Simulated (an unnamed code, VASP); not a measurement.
One calculation of CaSb, two programs

Contents of INCAR:

```
SYSTEM = CaSb
  PREC = Accurate
  ENCUT = 600
  EDIFF = 1E-6
  ISMEAR = 0
  SIGMA = 0.1
  LREAL = .False.
  LASPH = .True.
  NELM = 100
  ALGO = Normal
  ISIF = 3
  LWAVE = .False.
  LCHARG = .False.
  GGA = PE
  IBRION = 2
  NSW = 90
  EDIFFG = -0.04
```

KPOINTS

```
regular mesh
0
Gamma
  6 6 4
  0 0 0
```

The input POSCAR:

```
CaSb
1.0
    4.8875531400      0.0000000000      0.0000000000
   -2.4437765700      4.2327451800      0.0000000000
    0.0000000000      0.0000000000      5.4964312700
Ca Sb
2 2
Direct
    0.0000000000      0.0000000000      0.2096406500
    0.0000000000      0.0000000000      0.7903593500
    0.3333333300      0.6666666700      0.5000000000
    0.6666666700      0.3333333300      0.5000000000
```

Input for the unnamed code:

```yaml
crystal:
  lattice:
    - [4.88755314, 0.0, 0.0]
    - [-2.44377657, 4.23274518, 0.0]
    - [0.0, 0.0, 5.49643127]
  atoms:
    - { symbol: Ca, position: [0.0, 0.0, 0.20964065] }
    - { symbol: Ca, position: [0.0, 0.0, 0.79035935] }
    - { symbol: Sb, position: [0.33333333, 0.66666667, 0.5] }
    - { symbol: Sb, position: [0.66666667, 0.33333333, 0.5] }
basis:
  ecutwfc: 420
kpoints:
  mp_grid: { grid: [6, 6, 4] }
hamiltonian:
  xc: pbe
scf:
  occupations: { method: gaussian, width: 0.1 }
  lower_state_search: "off"
output:
  forces: true
  stress: true
  eigenvalues: true
relax:
  adjacent_minimum: "off"
  f_tol: 0.04
  max_steps: 70
  cell: { stress_tol: 0.4 }
```

Alike in both runs: task relaxation of cell and atoms; functional PBE; k mesh 6 × 6 × 4; occupations gaussian, width 0.1 eV; no spin polarisation.

```csv
,VASP,unnamed code
version,VASP 6.6.1,unnamed code
potentials or method,"VASP PAW PBE potentials, release 64 (Ca_sv, Sb), cutoff 600 eV","scalar-relativistic, plane waves, PAW"
valence electrons in the cell,30,50
```

The unnamed code gave:

| Quantity | Value |
| --- | --- |
| gap on the k mesh at the Fermi level, each at its own relaxed structure (eV) | none |
| relaxed volume (Å³/atom) | 43.71 |
| relaxed length of the cell vector where the two differ most in proportion (Å) | 5.150 |

Which values does VASP return?

gap on the k mesh at the Fermi level, each at its own relaxed structure (eV): none; relaxed volume (Å³/atom): 43.65; relaxed length of the cell vector where the two differ most in proportion (Å): 5.144.

A gap of «none» marks a metal or a gap that the smearing closes. VASP's potentials hold 30 valence electrons a cell and the unnamed code's 50, so a difference there can come from the potentials and not from the codes.

Neither program's run includes spin-orbit coupling. Noted on VASP's run: the volume moved by over 15 %.

Cost of the runs:

|  | unnamed code | VASP |
| --- | --- | --- |
| wall time | 58 s | not given |
| run on | 1 thread | 1 core |
| processor | Intel Xeon Platinum 8488C (Sapphire Rapids) | Intel Xeon 6975P-C (Granite Rapids) |
| launch command | `dft run input.yaml --threads 1 --pin off --max-ram 2048MiB --backend cpu --events-out ev --progress --plain --runs-dir out` | `mpirun -np 1 vasp_std > vasp.out` |

Each run was timed once on a shared host, so it is rough. The unnamed code's time covers its whole relaxation, of 12 steps. The unnamed code was a development build.
